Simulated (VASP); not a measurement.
Set up this calculation in VASP 6.6.1, as the native input.

* Task: single point
* Functional: HSE06
* Potentials or basis: VASP PAW PBE potentials, release 64 (Mg, Se)
* Cutoff: 520 eV
* k mesh: 6 × 6 × 6
* Occupations: gaussian, width 0.01 eV
* Spin: no spin polarisation
* Dipole correction: no
* Grid for exact exchange (PRECFOCK): Normal
* Further INCAR settings: ALGO = Normal; EDIFF = 1e-06; NBANDS = 11
* Share of exact exchange: 0.25
* Screening parameter: 0.2079 1/Å

MgSe:

```
Mg Se
1.0
     0.00000    2.96843    2.96843
     2.96843    0.00000    2.96843
     2.96843    2.96843    0.00000
Mg Se
1 1
Direct
  0.00000 0.00000 0.00000
  0.25000 0.25000 0.25000
```

The input as run:

POSCAR

```
MgSe
1.0
    0.0000000000      2.9684320554      2.9684320554
    2.9684320554      0.0000000000      2.9684320554
    2.9684320554      2.9684320554      0.0000000000
Mg Se
1 1
Direct
    0.0000000000      0.0000000000      0.0000000000
    0.2500000000      0.2500000000      0.2500000000
```

INCAR.step1

```
ALGO = Normal
EDIFF = 1E-5
ENCUT = 520
GGA = PE
GGA_COMPAT = False
ISIF = 2
ISMEAR = 0
LASPH = True
LREAL = False
LWAVE = True
NBANDS = 11
NELM = 120
PREC = Accurate
SIGMA = 0.01
```

INCAR.step2

```
ALGO = Normal
EDIFF = 1E-6
ENCUT = 520
GGA = PE
GGA_COMPAT = False
HFSCREEN = 0.2079
ISIF = 2
ISMEAR = 0
ISTART = 1
LASPH = True
LCHARG = True
LELF = True
LHFCALC = True
LREAL = False
LVHAR = True
LWAVE = False
NBANDS = 11
NELM = 120
PREC = Accurate
PRECFOCK = Normal
SIGMA = 0.01
```

KPOINTS

```
k-points
0
Gamma
  6 6 6
```

Potentials or basis: VASP PAW PBE potentials, release 64 (Mg, Se).

The run is started by

```console
$ cat potpaw_PBE.64/Mg/POTCAR potpaw_PBE.64/Se/POTCAR > POTCAR
$ cp INCAR.step1 INCAR
$ mpirun -np 1 vasp_std > vasp.out
$ cp INCAR.step2 INCAR
$ mpirun -np 1 vasp_std > vasp.out
```

Results of the run:

| Item | Value |
| --- | --- |
| Pressure | 0.2 GPa |
| Band gap on the k mesh | 3.63 eV |

Caveat: the PAW data sets were made with another functional, which shifts forces and pressure a little.

Wall time 24 min on 1 thread of Oxide Virtual Turin-like Processor, on a shared host, peak memory 0.27 GiB.
